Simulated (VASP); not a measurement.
# Ti8CO16 (a cell with a defect) in VASP: a series of runs

Aim: see how the results for Ti8CO16 (a cell with a defect) move with the level of theory and the settings. Levels: PBE0, PBE. Tasks: single point.

Program: VASP 6.6.1. These are calculated values, not measurements. Logs are shortened: lines on timing, memory, paths and dates and some standing lists are left out, and cuts for length are marked.

## (1) The cell of the first run

The cell holds a defect, 25 atoms: a = 6.567 Å, b = 6.567 Å, c = 5.928 Å, α = 90.00°, β = 90.00°, γ = 90.00°.

## (2) Single point, PBE0

File POSCAR:

```
Ti8CO16
1.0
    4.6433106200      4.6433106200      0.0000000000
   -4.6433106200      4.6433106200      0.0000000000
    0.0000000000      0.0000000000      5.9277319500
Ti O C
8 16 1
Direct
   -0.0095481000      0.5098857800     -0.0356564800
    0.5166006400      0.0006463200     -0.0421650200
   -0.0249923600      0.0146861400      0.2175023600
    0.4855169100      0.5127777200      0.2247788500
   -0.0210980900      0.4999035700      0.4673748700
    0.5237053900      0.0012040000      0.4881398300
    0.0134452000      0.0030749700      0.7171231000
    0.4851004100      0.4694264700      0.7303041500
    0.1792344400      0.4957612600      0.2705518300
    0.6938399000      0.0269609400      0.2401047900
    0.0093999400      0.2084969200      0.0170786000
    0.5131834000      0.7148029100     -0.0249852800
   -0.0161225200      0.7994597400      0.0214690500
    0.4689993000      0.3020769000      0.0095920100
    0.2700463800     -0.0582265200      0.2917044600
    0.7730976400      0.5056273100      0.2730347900
    0.1913764600      0.5040014700      0.7671151400
    0.7134883800      0.0217404700      0.7526661400
    0.0028453000      0.1985804800      0.5037796800
    0.4910332700      0.7114477600      0.5717318700
   -0.0210274500      0.7914233500      0.5345539500
    0.4742408800      0.2983760500      0.4857469900
    0.2984824300      0.0074375000      0.7710181500
    0.7834918800      0.4738716600      0.7715992700
    0.3917019500      0.7909802400      0.2867195100
```

File INCAR.step1:

```
SYSTEM = Ti8CO16
PREC = Accurate
ENCUT = 520
EDIFF = 1E-5
ISMEAR = -1
SIGMA = 0.01
LREAL = .False.
LASPH = .True.
NELM = 120
ALGO = Normal
ISIF = 2
LWAVE = .True.
LCHARG = .False.
GGA = PE
NBANDS = 116
GGA_COMPAT = .False.
```

File INCAR.step2:

```
SYSTEM = Ti8CO16
PREC = Accurate
ENCUT = 520
EDIFF = 1E-6
ISMEAR = -1
SIGMA = 0.01
LREAL = .False.
LASPH = .True.
NELM = 120
ALGO = Normal
ISIF = 2
LWAVE = .False.
LCHARG = .False.
GGA = PE
LHFCALC = .True.
AEXX = 0.25
PRECFOCK = Fast
ISTART = 1
NBANDS = 116
GGA_COMPAT = .False.
```

File KPOINTS:

```
regular mesh
0
Gamma
  1 1 1
  0 0 0
```

Potentials or basis: VASP PAW PBE potentials, release 64 (Ti_sv, O, C).

Started as:

```
$ cat potpaw_PBE.64/Ti_sv/POTCAR potpaw_PBE.64/O/POTCAR potpaw_PBE.64/C/POTCAR > POTCAR
$ cp INCAR.step1 INCAR
$ mpirun -np 1 vasp_gam > vasp.out
$ cp INCAR.step2 INCAR
$ mpirun -np 1 vasp_gam > vasp.out
```

OUTCAR:

```text
SYSTEM = Ti8CO16
   PREC = Accurate
   ENCUT = 520
   EDIFF = 1E-6
   ISMEAR = -1
   LREAL = .False.
   LASPH = .True.
   NELM = 120
   ISIF = 2
   GGA = PE
   LHFCALC = .True.
   AEXX = 0.25
   PRECFOCK = Fast
   ISTART = 1

 ion  position               nearest neighbor table
   1  0.990  0.510  0.964-  17 1.76  24 1.79  13 1.93  11 2.01   9 2.20  16 2.32
   2  0.517  0.001  0.958-  18 1.78  23 1.81  12 1.88  14 2.03  10 2.05   6 2.78
   3  0.975  0.015  0.218-  11 1.76  13 1.83  10 1.85  15 2.04  19 2.09  21 2.38
   4  0.486  0.513  0.225-  14 1.88  16 1.91  25 1.96  12 2.00   9 2.03  22 2.09  20 2.44
   5  0.979  0.500  0.467-   9 1.76  16 1.78  21 1.96  19 2.00  24 2.22  17 2.26
   6  0.524  0.001  0.488-  10 1.85  20 1.98  22 1.98  18 2.01  25 2.02  15 2.07  23 2.24   2 2.78

   7  0.013  0.003  0.717-  21 1.78  19 1.80  23 1.90  18 1.98  11 2.23  13 2.25
   8  0.485  0.469  0.730-  22 1.84  20 1.85  17 1.95  24 1.97  14 1.99  12 2.18
   9  0.179  0.496  0.271-   5 1.76   4 2.03   1 2.20
  10  0.694  0.027  0.240-   3 1.85   6 1.85   2 2.05
  11  0.009  0.208  0.017-   3 1.76   1 2.01   7 2.23
  12  0.513  0.715  0.975-   2 1.88   4 2.00   8 2.18
  13  0.984  0.799  0.021-   3 1.83   1 1.93   7 2.25
  14  0.469  0.302  0.010-   4 1.88   8 1.99   2 2.03
  15  0.270  0.942  0.292-  25 1.27   3 2.04   6 2.07
  16  0.773  0.506  0.273-   5 1.78   4 1.91   1 2.32
  17  0.191  0.504  0.767-   1 1.76   8 1.95   5 2.26
  18  0.713  0.022  0.753-   2 1.78   7 1.98   6 2.01
  19  0.003  0.199  0.504-   7 1.80   5 2.00   3 2.09
  20  0.491  0.711  0.572-   8 1.85  25 1.88   6 1.98   4 2.44
  21  0.979  0.791  0.535-   7 1.78   5 1.96   3 2.38
  22  0.474  0.298  0.486-   8 1.84   6 1.98   4 2.09
  23  0.298  0.007  0.771-   2 1.81   7 1.90   6 2.24
  24  0.783  0.474  0.772-   1 1.79   8 1.97   5 2.22
  25  0.392  0.791  0.287-  15 1.27  20 1.88   4 1.96   6 2.02

  LATTYP: Found a simple tetragonal cell.
 ALAT       =     6.5666328531
 C/A-ratio  =     0.9027049452

  Lattice vectors:

 A1 = (   4.6433106200,   4.6433106200,   0.0000000000)
 A2 = (  -4.6433106200,   4.6433106200,   0.0000000000)
 A3 = (   0.0000000000,   0.0000000000,   5.9277319500)

Analysis of symmetry for initial positions (statically):
=====================================================================
 Subroutine PRICEL returns:
 Original cell was already a primitive cell.

 Routine SETGRP: Setting up the symmetry group for a
 simple tetragonal supercell.

 Subroutine GETGRP returns: Found  1 space group operations
 (whereof  1 operations were pure point group operations)
 out of a pool of 16 trial point group operations.

The static configuration has the point symmetry C_1 .

Analysis of symmetry for dynamics (positions and initial velocities):
=====================================================================
 Subroutine PRICEL returns:
 Original cell was already a primitive cell.

 Routine SETGRP: Setting up the symmetry group for a
 simple tetragonal supercell.

 Subroutine GETGRP returns: Found  1 space group operations
 (whereof  1 operations were pure point group operations)
 out of a pool of 16 trial point group operations.

The dynamic configuration has the point symmetry C_1 .

 Subroutine INISYM returns: Found  1 space group operations
 (whereof  1 operations are pure point group operations),
 and found     1 'primitive' translations

----------------------------------------------------------------------------------------

                                     Primitive cell

  volume of cell :     255.6078

  direct lattice vectors                    reciprocal lattice vectors
     4.643310620  4.643310620  0.000000000     0.107681790  0.107681790  0.000000000
    -4.643310620  4.643310620  0.000000000    -0.107681790  0.107681790  0.000000000
     0.000000000  0.000000000  5.927731950     0.000000000  0.000000000  0.168698586

  length of vectors
     6.566632853  6.566632853  5.927731950     0.152285048  0.152285048  0.168698586

  position of ions in fractional coordinates (direct lattice)
     0.990451900  0.509885780  0.964343520
     0.516600640  0.000646320  0.957834980
     0.975007640  0.014686140  0.217502360
     0.485516910  0.512777720  0.224778850
     0.978901910  0.499903570  0.467374870
     0.523705390  0.001204000  0.488139830
[... 17 lines left out ...]
     0.783491880  0.473871660  0.771599270
     0.391701950  0.790980240  0.286719510

  ion indices of the primitive-cell ions
   primitive index   ion index
                 1           1
                 2           2
                 3           3
                 4           4
                 5           5
                 6           6
[... 17 lines left out ...]
                24          24
                25          25

----------------------------------------------------------------------------------------

 KPOINTS: regular mesh

Automatic generation of k-mesh.
 Grid dimensions read from file:
 generate k-points for:    1    1    1

 Generating k-lattice:

  Cartesian coordinates                     Fractional coordinates (reciprocal lattice)
     0.107681790  0.107681790  0.000000000     1.000000000  0.000000000  0.000000000
    -0.107681790  0.107681790  0.000000000     0.000000000  1.000000000  0.000000000
     0.000000000  0.000000000  0.168698586     0.000000000  0.000000000  1.000000000

  Length of vectors
     0.152285048  0.152285048  0.168698586

  Shift w.r.t. Gamma in fractional coordinates (k-lattice)
     0.000000000  0.000000000  0.000000000

 Subroutine IBZKPT returns following result:
 ===========================================

 Found      1 irreducible k-points:

 Following reciprocal coordinates:
            Coordinates               Weight
  0.000000  0.000000  0.000000      1.000000
   k-points           NKPTS =      1   k-points in BZ     NKDIM =      1   number of bands    NBANDS=    116
   number of dos      NEDOS =    301   number of ions     NIONS =     25
   total plane-waves  NPLWV = 120000
   dimension x,y,z NGX =    50 NGY =   50 NGZ =   48
   dimension x,y,z NGXF=   100 NGYF=  100 NGZF=   96
   ions per type =               8  16   1
   NGX,Y,Z   is equivalent  to a cutoff of  12.66, 12.66, 13.46 a.u.
   NGXF,Y,Z  is equivalent  to a cutoff of  25.32, 25.32, 26.92 a.u.
 SYSTEM =  Ti8CO16
   PREC   = accura    normal or accurate (medium, high low for compatibility)
   ISTART =      1    job   : 0-new  1-cont  2-samecut
   ICHARG =      0    charge: 1-file 2-atom 10-const
   ISPIN  =      1    spin polarized calculation?
   LNONCOLLINEAR =      F non collinear calculations
   LSORBIT =      F    spin-orbit coupling
   LASPH  =      T    aspherical Exc in radial PAW
   ENCUT  =  520.0 eV  38.22 Ry    6.18 a.u.  12.21 12.21 11.02*2*pi/ulx,y,z
   NELM   =    120;   NELMIN=  2; NELMDL=  0     # of ELM steps
   EDIFF  = 0.1E-05   stopping-criterion for ELM
   LREAL  =      F    real-space projection
   EDIFFG = 0.1E-04   stopping-criterion for IOM
   NSW    =      0    number of steps for IOM
   IBRION =     -1    ionic relax: 0-MD 1-quasi-New 2-CG
   NFREE  =      0    steps in history (QN), initial steepest desc. (CG)
   ISIF   =      2    stress and relaxation
   ISYM   =      3    0-nonsym 1-usesym 2-fastsym
   POTIM  = 0.5000    time-step for ionic-motion
   TEBEG  =    0.0;   TEEND  =   0.0 temperature during run
   PSTRESS=    0.0 pullay stress
   NELECT =     196.0000    total number of electrons
   NUPDOWN=      -1.0000    fix difference up-down
   EMIN   =  10.00;   EMAX   =-10.00  energy-range for DOS
   EFERMI =   0.00;   METHOD = LEGACY
   ISMEAR =    -1;   SIGMA  =   0.01  broadening in eV -4-tet -1-fermi 0-gaus
   EFERMI_NEDOS =   21; number of points for ismear=-14 and -15
   IALGO  =     38    algorithm
   IMIX   =      1    mixing-type and parameters
     AMIX     =   0.40;   BMIX     =  1.00
     AMIX_MAG =   1.60;   BMIX_MAG =  1.00
  volume/ion in A,a.u.               =      10.22        69.00
  Fermi-wavevector in a.u.,A,eV,Ry     =   1.498427  2.831616 30.548925  2.245283
  Thomas-Fermi vector in A             =   2.610187
   LORBIT       =      0    0 simple, 1 ext, 2 COOP (PROOUT), +10 PAW based schemes
   GGA     = PE    functional components
   LHFCALC =     T    Hartree Fock is set to
   PRECFOCK=fast      Normal, Fast or Accurate (Low or Medium for compatibility)
   ENCUT4O =  -1.0   cutoff for four orbital integrals eV
   NKREDX  =     1    reduce k-point grid by
   NKREDY  =     1    reduce k-point grid by
   NKREDZ  =     1    reduce k-point grid by
   AEXX    =    0.2500 exact exchange contribution
   HFSCREEN=    0.0000 screening length (either q_TF or 0.3 A-1)
   HFSCREENC=   0.0000 screening length for correlation (either q_TF or 0.3 A-1)
   ENCUTFOCK=  -1.0 apply spherical cutoff to Coloumb kernel
   IVDW    =     0    specifies the selected vdW correction
   LEPSILON=     F    determine dielectric tensor
   LRPA    =     F    only Hartree local field effects (RPA)
 non-spin polarized calculation
  energy-cutoff  :      520.00
  volume of cell :      255.61
 maximum number of plane-waves:      3432
 NGX is ok and might be reduce to    50

 number of electron     195.9999988 magnetization

 Free energy of the ion-electron system (eV)
  ---------------------------------------------------
  ext. energy  EPLUGINS =         0.00000000
  ---------------------------------------------------
  free energy    TOTEN  =      -288.42701950 eV

  energy without entropy =     -288.42701950  energy(sigma->0) =     -288.42701950

 E-fermi :   5.4559     XC(G=0):  -8.9805

 val. band max:        5.0233520171   @ k =   0.0000   0.0000   0.0000
 cond. band min:       8.4596212465   @ k =   0.0000   0.0000   0.0000
 fundamental gap:      3.4362692294
 Fermi energy:         5.4558976983

 k-point     1 :       0.0000    0.0000    0.0000
  band No.  band energies     occupation
      1     -57.2582      2.00000
      2     -57.1868      2.00000
      3     -57.1314      2.00000
      4     -57.0503      2.00000
      5     -56.9990      2.00000
      6     -56.9580      2.00000
[... 102 lines left out ...]
    109       9.6459      0.00000
    110       9.6727      0.00000
 [bands above 110 left out]

------------------------ aborting loop because EDIFF is reached ----------------------------------------

  FORCE on cell =-STRESS in cart. coord.  units (eV):
  Direction    XX          YY          ZZ          XY          YZ          ZX
  --------------------------------------------------------------------------------------
  -------------------------------------------------------------------------------------
  Total        1.6569421      4.3707200     16.8854613      7.8151185     -3.7743159     -0.7915017
  in kB       10.3858939     27.3961501    105.8399158     48.9860161    -23.6578243     -4.9612194
  external PRESSURE =      47.8739866 kB  Pullay stress =       0.0000000 kB

 VOLUME and BASIS-vectors are now :
 -----------------------------------------------------------------------------
  energy-cutoff  :      520.00
  volume of cell :      255.61
      direct lattice vectors                 reciprocal lattice vectors
     4.643310620  4.643310620  0.000000000     0.107681790  0.107681790  0.000000000
    -4.643310620  4.643310620  0.000000000    -0.107681790  0.107681790  0.000000000
     0.000000000  0.000000000  5.927731950     0.000000000  0.000000000  0.168698586

 POSITION                                       TOTAL-FORCE (eV/Angst)
 -----------------------------------------------------------------------------------
      2.23142      6.96653      5.71637         0.060248     -0.039735     -0.003370
      2.39574      2.40174      5.67779         0.201011      0.049483     -0.077996
      4.45907      4.59546      1.28930        -0.119924     -0.033738     -0.051670
     -0.12658      4.63539      1.33243        -0.098433     -0.022269      0.087956
      2.22414      6.86655      2.77047         0.064451      0.078968     -0.028402
      2.42614      2.43732      2.89356         0.013789     -0.563062     -0.352985
[... 17 lines left out ...]
      1.43766      5.83833      4.57383         0.145885      0.216095     -0.027646
     -1.85397      5.49156      1.69960         0.070218      0.420310      0.461828
 -----------------------------------------------------------------------------------
    total drift:                                0.000051     -0.005181      0.001677

  FREE ENERGIE OF THE ION-ELECTRON SYSTEM (eV)
  ---------------------------------------------------
  free  energy   TOTEN  =      -288.4270195014 eV

  energy  without entropy=     -288.4270195014  energy(sigma->0) =     -288.42701950
```

Wall time 6.3 min (1 thread of Intel Xeon 8481C, shared host); peak memory 0.36 GiB.

Results:

| Property | Result |
| --- | --- |
| Free energy | -288.4270 eV |
| Pressure | 4.8 GPa |
| Largest force | 0.665 eV/Å |

Forces on the atoms (eV/Å):
```
Ti   0.060 -0.040 -0.003
Ti   0.201  0.049 -0.078
Ti  -0.120 -0.034 -0.052
Ti  -0.098 -0.022  0.088
Ti   0.064  0.079 -0.028
Ti   0.014 -0.563 -0.353
Ti   0.061 -0.061  0.023
Ti  -0.195  0.198 -0.132
O   -0.263 -0.249 -0.004
O    0.186  0.136 -0.213
O    0.132 -0.248  0.045
O   -0.043 -0.086  0.136
O   -0.109  0.161 -0.054
O   -0.044  0.140 -0.103
O    0.005 -0.039 -0.040
O    0.152  0.161  0.013
O   -0.172 -0.211  0.043
O   -0.122 -0.109  0.146
O    0.140 -0.198 -0.031
O    0.177 -0.288 -0.040
O   -0.111  0.184  0.011
O   -0.175  0.313  0.188
O    0.044  0.089  0.003
O    0.146  0.216 -0.028
C    0.070  0.420  0.462
```

Caveat: the k points lie up to 1.06 Å⁻¹ apart, too coarse for converged energies, forces and pressures; the PAW data sets were made with another functional, which shifts forces and pressure a little.

(Continued in part 2 of 3.)
